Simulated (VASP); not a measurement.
## CoSn: single point with PBE

CoSn:

```
CELL_PARAMETERS angstrom
5.24604 0.00000 0.00000
-2.62302 4.54320 0.00000
0.00000 0.00000 4.18759
ATOMIC_POSITIONS crystal
Co 0.00000 0.50000 0.00000
Co 0.50000 0.50000 0.00000
Co 0.50000 0.00000 0.00000
Sn 0.66667 0.33333 0.50000
Sn 0.33333 0.66667 0.50000
Sn 0.00000 0.00000 0.00000
```

* Program: VASP 6.6.1
* Task: single point
* Functional: PBE
* Potentials or basis: VASP PAW PBE potentials, release 64 (Co, Sn_d)
* Cutoff: 600 eV
* k mesh: 5 × 5 × 5
* Occupations: gaussian, width 0.15 eV
* Spin: collinear spin, ferromagnetic start
* Starting moments: [1.74, 1.74, 1.74, 0.05, 0.05, 0.11] μB
* Fixed moment: 5.4 μB

```json
{"Pressure": "11.5 GPa", "Net moment": "5.40 μB per cell", "Site moments": "Co +1.57; Sn +0.08, +0.16 (each value once) μB", "Valence electrons inside the program's atomic spheres": "Co 8.30; Sn 12.51, 12.39 (each value once)"}
```

Stress tensor (GPa, compression positive):
```
 9.72  0.00  0.00
 0.00  9.72  0.00
 0.00  0.00 14.92
```

Run time: 6.4 min on 1 thread of Oxide Virtual Turin-like Processor, with other jobs on the host, peak memory 0.32 GiB.

Caveat: the stress differs along the axes, from 10 to 15 GPa; the total moment is fixed, so each spin has its own Fermi level and the state may be an excited one.
